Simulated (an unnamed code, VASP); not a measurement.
## Two plane-wave programs on SnO2

```
Sn O
1.0
     0.00643    2.57165    2.57165
     2.57165    0.00643    2.57165
     2.57808    2.57808    0.00000
Sn O
1 2
Direct
  0.00000 0.00000 0.00000
  0.25000 0.25000 0.25000
  0.75000 0.75000 0.75000
```

Change from the starting cell: strain +0.0050 x Voigt [0, 0, 0, 0, 0, 1], atoms carried along.

Alike in both runs: task single point; functional PBE; k mesh 16 × 16 × 16; occupations gaussian, width 0.15 eV; no spin polarisation.

```csv
,VASP,unnamed code
version,VASP 6.6.1,unnamed code
potentials or method,"VASP PAW PBE potentials, release 64 (Sn_d, O)","scalar-relativistic, plane waves, PAW"
plane-wave cutoff (eV),520,420
valence electrons in the cell,26,26
```

|  | VASP | unnamed code | unnamed code less VASP |
| --- | --- | --- | --- |
| gap on the k mesh at the Fermi level (eV) | none | none | - |
| pressure (GPa) | 0.6 | 0.0 | -0.57 |
| traceless stress, the component that is largest in VASP (GPa) | -0.08 | -0.06 | +0.017 |
| rms of the force components (eV/Å) | 0.005 | 0.005 | -0.0006 |

Atom by atom the forces differ by 0.001 eV/Å (rms over components). A gap of «none» marks a metal or a gap that the smearing closes.

How long it took:

- unnamed code: 17 s of wall time on 1 thread of an Intel Xeon Platinum 8259CL (Skylake/Cascade Lake), started by `dft run input.yaml --threads 1 --pin off --max-ram 2560MiB --backend cpu --events-out ev --progress --plain --runs-dir out`.

Each run was timed once on a host shared with other jobs, which can slow it. A time includes anything else that the run computed. The unnamed code was a development build. These times show the scale of the cost.
